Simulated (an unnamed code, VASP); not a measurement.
**One calculation of TaN, two programs**

Contents of INCAR:

```
SYSTEM = TaN
ALGO = Normal
EDIFF = 1E-6
ENCUT = 520
GGA = PE
ISIF = 2
ISMEAR = 0
LASPH = .True.
LCHARG = .False.
LREAL = .False.
LWAVE = .False.
NBANDS = 15
NELM = 80
PREC = Accurate
SIGMA = 0.15
```

File KPOINTS:

```
k-points
0
Gamma
  18 18 18
  0 0 0
```

File POSCAR:

```
TaN
1.0
    0.0000000000      2.2338367647      2.1566632413
    2.2338367647      0.0000000000      2.1566632413
    2.2338367647      2.2338367647      0.0000000000
Ta N
1 1
Direct
    0.5000000000      0.5000000000      0.5000000000
    0.0000000000      0.0000000000      0.0000000000
```

Input for the unnamed code:

```yaml
crystal:
  lattice:
    - [0.0, 2.2338367647, 2.1566632413]
    - [2.2338367647, 0.0, 2.1566632413]
    - [2.2338367647, 2.2338367647, 0.0]
  atoms:
    - { symbol: Ta, position: [0.5, 0.5, 0.5] }
    - { symbol: "N", position: [0.0, 0.0, 0.0] }
basis:
  ecutwfc: 520.0
kpoints:
  mp_grid: { grid: [18, 18, 18] }
hamiltonian:
  xc: pbe
  pseudopotentials: { kind: paw, paw: { folder: soft_1 } }
scf:
  occupations: { method: gaussian, width: 0.15 }
output:
  forces: true
  stress: true
  eigenvalues: true
```

Change from the starting cell: mode 4 frozen in at +0.000 Å, strain +e along z and -e/2 along x and y -0.0233.

Alike in both runs: task single point; functional PBE; k mesh 18 × 18 × 18; occupations gaussian, width 0.15 eV; no spin polarisation.

|  | VASP | unnamed code |
| --- | --- | --- |
| version | VASP 6.6.1 | unnamed code |
| potentials or method | VASP PAW PBE potentials, release 64 (Ta_pv, N) | scalar-relativistic, plane waves, PAW |
| plane-wave cutoff (eV) | 520 | 520 |
| valence electrons in the cell | 16 | 18 |

```tsv
	VASP	unnamed code	unnamed code less VASP
gap on the k mesh at the Fermi level (eV)	none	none	-
pressure (GPa)	2.1	1.1	-1.02
traceless stress, the component that is largest in VASP (GPa)	14.44	14.28	-0.153
```

A gap of «none» marks a metal or a gap that the smearing closes. VASP's potentials hold 16 valence electrons a cell and the unnamed code's 18, so a difference there can come from the potentials and not from the codes.

Spin-orbit coupling is off throughout.

Run times:

|  | unnamed code | VASP |
| --- | --- | --- |
| wall time | 12 s | not given |
| run on | 1 thread | 1 core |
| processor | Intel Xeon Platinum 8259CL (Skylake/Cascade Lake) | Intel Xeon 8259CL |
| launch command | `dft run input.yaml --threads 1 --pin off --max-ram 2048MiB --backend cpu --events-out ev --progress --plain --runs-dir out` | `mpirun -np 1 vasp_std > vasp.out` |

Each run was timed once on a host shared with other jobs, which can slow it. A run may also have computed things that aren't shown. The unnamed code was a development build.
